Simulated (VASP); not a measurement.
# Se (R-3) in VASP: single point with PBE

Aim: the single point of Se with PBE.

All numbers are computed with VASP 6.6.1; they aren't measurements. Logs are shortened: lines on timing, memory, paths and dates and some standing lists are left out, and cuts for length are marked.

**1. The cell of the first run**

Symmetry: R-3, No. 148, trigonal system. The conventional cell has a = 11.475 Å, b = 11.475 Å, c = 4.473 Å, α = 90.00°, β = 90.00°, γ = 120.00°. Within 3.1 Å of Se (site symmetry 1) lie 2 Se at 2.38 Å.

**2. Single point, PBE**

The input, INCAR:

```
PREC = Accurate ; ENCUT = 500
EDIFF = 1E-6 ; ISMEAR = 0
SIGMA = 0.02 ; LREAL = F
LASPH = T ; NELM = 120
ALGO = Normal ; ISIF = 2
LWAVE = F ; LCHARG = F
GGA = PE ; NBANDS = 27
GGA_COMPAT = F
```

The input, KPOINTS:

```
Automatic mesh
0
Gamma
  8 8 8
```

The input, POSCAR:

```
Se
1.0
    5.7372511830      3.3124035150      1.4909514457
   -5.7372511830      3.3124035150      1.4909514457
    0.0000000000     -6.6248070298      1.4909514457
Se
6
Direct
    0.8374900000      0.0818200000      0.7193400000
    0.0818200000      0.7193400000      0.8374900000
    0.7193400000      0.8374900000      0.0818200000
    0.1625100000      0.9181800000      0.2806600000
    0.9181800000      0.2806600000      0.1625100000
    0.2806600000      0.1625100000      0.9181800000
```

Potentials or basis: VASP PAW PBE potentials, release 64 (Se).

Launch:

```
$ cat potpaw_PBE.64/Se/POTCAR > POTCAR
$ mpirun -np 1 vasp_std > vasp.out
```

OUTCAR:

```text
PREC = Accurate
   ENCUT = 500
   EDIFF = 1E-6
   ISMEAR = 0
   LREAL = F
   LASPH = T
   NELM = 120
   ISIF = 2
   GGA = PE

 ion  position               nearest neighbor table
   1  0.837  0.082  0.719-   5 2.38   6 2.38
   2  0.082  0.719  0.837-   4 2.38   6 2.38
   3  0.719  0.837  0.082-   4 2.38   5 2.38
   4  0.163  0.918  0.281-   2 2.38   3 2.38
   5  0.918  0.281  0.163-   1 2.38   3 2.38
   6  0.281  0.163  0.918-   1 2.38   2 2.38

  LATTYP: Found a trigonal (rhomboedric) cell.
 ALAT       =     6.7905084049
 COS(alpha) =    -0.4276874498

  Lattice vectors:

 A1 = (   5.7372511830,   3.3124035150,   1.4909514457)
 A2 = (  -5.7372511830,   3.3124035150,   1.4909514457)
 A3 = (   0.0000000000,  -6.6248070298,   1.4909514457)

Analysis of symmetry for initial positions (statically):
=====================================================================
 Subroutine PRICEL returns:
 Original cell was already a primitive cell.

 Routine SETGRP: Setting up the symmetry group for a
 trigonal (rhombohedral) supercell.

 Subroutine GETGRP returns: Found  6 space group operations
 (whereof  6 operations were pure point group operations)
 out of a pool of 12 trial point group operations.

The static configuration has the point symmetry S_6 .

Analysis of symmetry for dynamics (positions and initial velocities):
=====================================================================
 Subroutine PRICEL returns:
 Original cell was already a primitive cell.

 Routine SETGRP: Setting up the symmetry group for a
 trigonal (rhombohedral) supercell.

 Subroutine GETGRP returns: Found  6 space group operations
 (whereof  6 operations were pure point group operations)
 out of a pool of 12 trial point group operations.

The dynamic configuration has the point symmetry S_6 .

 Subroutine INISYM returns: Found  6 space group operations
 (whereof  6 operations are pure point group operations),
 and found     1 'primitive' translations

----------------------------------------------------------------------------------------

                                     Primitive cell

  volume of cell :     170.0051

  direct lattice vectors                    reciprocal lattice vectors
     5.737251183  3.312403515  1.490951446     0.087149749  0.050315931  0.223570884
    -5.737251183  3.312403515  1.490951446    -0.087149749  0.050315931  0.223570884
     0.000000000 -6.624807030  1.490951446     0.000000000 -0.100631862  0.223570884

  length of vectors
     6.790508405  6.790508405  6.790508405     0.245174860  0.245174860  0.245174860

  position of ions in fractional coordinates (direct lattice)
     0.837490000  0.081820000  0.719340000
     0.081820000  0.719340000  0.837490000
     0.719340000  0.837490000  0.081820000
     0.162510000  0.918180000  0.280660000
     0.918180000  0.280660000  0.162510000
     0.280660000  0.162510000  0.918180000

  ion indices of the primitive-cell ions
   primitive index   ion index
                 1           1
                 2           2
                 3           3
                 4           4
                 5           5
                 6           6

----------------------------------------------------------------------------------------

 KPOINTS: Automatic mesh

Automatic generation of k-mesh.
 Grid dimensions read from file:
 generate k-points for:    8    8    8

 Generating k-lattice:

  Cartesian coordinates                     Fractional coordinates (reciprocal lattice)
     0.010893719  0.006289491  0.027946361     0.125000000 -0.000000000 -0.000000000
    -0.010893719  0.006289491  0.027946361    -0.000000000  0.125000000 -0.000000000
     0.000000000 -0.012578983  0.027946361     0.000000000  0.000000000  0.125000000

  Length of vectors
     0.030646858  0.030646858  0.030646858

  Shift w.r.t. Gamma in fractional coordinates (k-lattice)
     0.000000000  0.000000000  0.000000000

 Subroutine IBZKPT returns following result:
 ===========================================

 Found     90 irreducible k-points:

 Following reciprocal coordinates:
            Coordinates               Weight
  0.000000  0.000000  0.000000      1.000000
  0.125000 -0.000000 -0.000000      6.000000
  0.250000 -0.000000 -0.000000      6.000000
  0.375000 -0.000000 -0.000000      6.000000
  0.500000 -0.000000 -0.000000      3.000000
  0.125000  0.125000 -0.000000      6.000000
[... 16 lines left out ...]
 -0.375000  0.250000  0.000000      6.000000
  0.375000  0.000000 -0.250000      6.000000
 [... further k-points ...]
   k-points           NKPTS =     90   k-points in BZ     NKDIM =     90   number of bands    NBANDS=     27
   number of dos      NEDOS =    301   number of ions     NIONS =      6
   total plane-waves  NPLWV = 125000
   dimension x,y,z NGX =    50 NGY =   50 NGZ =   50
   dimension x,y,z NGXF=   100 NGYF=  100 NGZF=  100
   ions per type =               6
   NGX,Y,Z   is equivalent  to a cutoff of  12.24, 12.24, 12.24 a.u.
   NGXF,Y,Z  is equivalent  to a cutoff of  24.48, 24.48, 24.48 a.u.
 SYSTEM =  unknown system
   PREC   = accura    normal or accurate (medium, high low for compatibility)
   ISTART =      0    job   : 0-new  1-cont  2-samecut
   ICHARG =      2    charge: 1-file 2-atom 10-const
   ISPIN  =      1    spin polarized calculation?
   LNONCOLLINEAR =      F non collinear calculations
   LSORBIT =      F    spin-orbit coupling
   LASPH  =      T    aspherical Exc in radial PAW
   ENCUT  =  500.0 eV  36.75 Ry    6.06 a.u.  12.38 12.38 12.38*2*pi/ulx,y,z
   NELM   =    120;   NELMIN=  2; NELMDL= -5     # of ELM steps
   EDIFF  = 0.1E-05   stopping-criterion for ELM
   LREAL  =      F    real-space projection
   EDIFFG = 0.1E-04   stopping-criterion for IOM
   NSW    =      0    number of steps for IOM
   IBRION =     -1    ionic relax: 0-MD 1-quasi-New 2-CG
   NFREE  =      0    steps in history (QN), initial steepest desc. (CG)
   ISIF   =      2    stress and relaxation
   ISYM   =      2    0-nonsym 1-usesym 2-fastsym
   POTIM  = 0.5000    time-step for ionic-motion
   TEBEG  =    0.0;   TEEND  =   0.0 temperature during run
   PSTRESS=    0.0 pullay stress
   NELECT =      36.0000    total number of electrons
   NUPDOWN=      -1.0000    fix difference up-down
   EMIN   =  10.00;   EMAX   =-10.00  energy-range for DOS
   EFERMI =   0.00;   METHOD = LEGACY
   ISMEAR =     0;   SIGMA  =   0.02  broadening in eV -4-tet -1-fermi 0-gaus
   EFERMI_NEDOS =   21; number of points for ismear=-14 and -15
   IALGO  =     38    algorithm
   IMIX   =      4    mixing-type and parameters
     AMIX     =   0.40;   BMIX     =  1.00
     AMIX_MAG =   1.60;   BMIX_MAG =  1.00
  volume/ion in A,a.u.               =      28.33       191.21
  Fermi-wavevector in a.u.,A,eV,Ry     =   0.975787  1.843970 12.954928  0.952160
  Thomas-Fermi vector in A             =   2.106354
   LORBIT       =      0    0 simple, 1 ext, 2 COOP (PROOUT), +10 PAW based schemes
   GGA     = PE    functional components
   LHFCALC =     F    Hartree Fock is set to
   AEXX    =    0.0000 exact exchange contribution
   IVDW    =     0    specifies the selected vdW correction
   LEPSILON=     F    determine dielectric tensor
   LRPA    =     F    only Hartree local field effects (RPA)
 non-spin polarized calculation
 Gauss-broadening in eV      SIGMA  =   0.02
  energy-cutoff  :      500.00
  volume of cell :      170.01
 maximum number of plane-waves:      4337
 NGX is ok and might be reduce to    50

 number of electron      35.9999998 magnetization

 Free energy of the ion-electron system (eV)
  ---------------------------------------------------
  ext. energy  EPLUGINS =         0.00000000
  ---------------------------------------------------
  free energy    TOTEN  =       -20.75802535 eV

  energy without entropy =      -20.75802535  energy(sigma->0) =      -20.75802535

 E-fermi :   2.2098     XC(G=0):  -8.6670

 val. band max:        2.1044836176   @ k =   0.5000   0.5000   0.5000
 cond. band min:       3.1869321539   @ k =  -0.2500   0.2500   0.1250
 fundamental gap:      1.0824485363
 Fermi energy:         2.2097793958

 k-point     1 :       0.0000    0.0000    0.0000
  band No.  band energies     occupation
      1     -13.4672      2.00000
      2     -11.8193      2.00000
      3     -11.8193      2.00000
      4      -9.6502      2.00000
      5      -9.6502      2.00000
      6      -8.0516      2.00000
[... 19 lines left out ...]
     26       8.6658      0.00000
     27       8.6658      0.00000

 k-point     2 :       0.1250   -0.0000   -0.0000
  band No.  band energies     occupation
      1     -13.4268      2.00000
      2     -11.8473      2.00000
      3     -11.8231      2.00000
      4      -9.6543      2.00000
      5      -9.6016      2.00000
      6      -8.0671      2.00000
[... 19 lines left out ...]
     26       8.5873      0.00000
     27       8.8177      0.00000

 k-point     3 :       0.2500   -0.0000   -0.0000
  band No.  band energies     occupation
      1     -13.3217      2.00000
      2     -11.9184      2.00000
      3     -11.8329      2.00000
      4      -9.6632      2.00000
      5      -9.4828      2.00000
      6      -8.1194      2.00000
[... 19 lines left out ...]
     26       8.6674      0.00000
     27       9.1774      0.00000

 k-point     4 :       0.3750   -0.0000   -0.0000
  band No.  band energies     occupation
      1     -13.2023      2.00000
      2     -11.9985      2.00000
      3     -11.8433      2.00000
      4      -9.6708      2.00000
      5      -9.3596      2.00000
      6      -8.1934      2.00000
[... 19 lines left out ...]
     26       9.0507      0.00000
     27       9.4352      0.00000
[... 516 lines left out ...]
      4      -9.6507      2.00000
      5      -9.3970      2.00000
      6      -7.9720      2.00000
[... 19 lines left out ...]
     26       8.7958      0.00000
     27       9.0591      0.00000

 k-point    23 :      -0.3750    0.2500    0.0000
  band No.  band energies     occupation
      1     -13.2552      2.00000
      2     -12.1308      2.00000
      3     -11.9163      2.00000
      4      -9.7580      2.00000
      5      -9.3457      2.00000
      6      -7.9066      2.00000
[... 19 lines left out ...]
     26       8.5576      0.00000
     27       8.9556      0.00000

 k-point    24 :       0.3750    0.0000   -0.2500
  band No.  band energies     occupation
      1     -13.2542      2.00000
      2     -12.1493      2.00000
      3     -11.8974      2.00000
      4      -9.6992      2.00000
      5      -9.4304      2.00000
      6      -7.8760      2.00000
[... 19 lines left out ...]
     26       8.4471      0.00000
     27       8.8986      0.00000

 [... further k-points ...]
[... 5 lines left out ...]
  --------------------------------------------------------------------------------------
  -------------------------------------------------------------------------------------
  Total        1.0735818      1.0735818      1.5521860      0.0000004      0.0000000      0.0000000
  in kB       10.1177484     10.1177484     14.6282536      0.0000035      0.0000000      0.0000000
  external PRESSURE =      11.6212502 kB  Pullay stress =       0.0000000 kB

 VOLUME and BASIS-vectors are now :
 -----------------------------------------------------------------------------
  energy-cutoff  :      500.00
  volume of cell :      170.01
      direct lattice vectors                 reciprocal lattice vectors
     5.737251183  3.312403515  1.490951446     0.087149749  0.050315931  0.223570884
    -5.737251183  3.312403515  1.490951446    -0.087149749  0.050315931  0.223570884
     0.000000000 -6.624807030  1.490951446     0.000000000 -0.100631862  0.223570884

 POSITION                                       TOTAL-FORCE (eV/Angst)
 -----------------------------------------------------------------------------------
      4.33547     -1.72036      2.44315        -0.061816      0.159028     -0.071935
     -3.65761     -2.89444      2.44315         0.168630     -0.025979     -0.071935
     -0.67786      4.61481      2.44315        -0.106814     -0.133048     -0.071935
     -4.33547      1.72036      2.02971         0.061816     -0.159028      0.071935
      3.65761      2.89444      2.02971        -0.168630      0.025979      0.071935
      0.67786     -4.61481      2.02971         0.106814      0.133048      0.071935
 -----------------------------------------------------------------------------------
    total drift:                                0.000000     -0.000000     -0.000000

  FREE ENERGIE OF THE ION-ELECTRON SYSTEM (eV)
  ---------------------------------------------------
  free  energy   TOTEN  =       -20.7580253458 eV

  energy  without entropy=      -20.7580253458  energy(sigma->0) =      -20.75802535
```

Run time: 11 min. Hardware: 1 thread of Intel Xeon 8259CL, shared host; peak memory 0.51 GiB.

What came out:

```yaml
Free_energy: -20.7580 eV
Pressure: 1.2 GPa
Largest_force: 0.185 eV/Å
Band_gap_on_the_k_mesh: 1.08 eV (least direct gap 1.39 eV)
```

Forces in eV/Å, atoms in the order of the input:
```
Se  -0.062  0.159 -0.072
Se   0.169 -0.026 -0.072
Se  -0.107 -0.133 -0.072
Se   0.062 -0.159  0.072
Se  -0.169  0.026  0.072
Se   0.107  0.133  0.072
```

Caveat: this functional lacks dispersion, which holds the molecules together, so the pressure and a relaxed volume are unreliable.
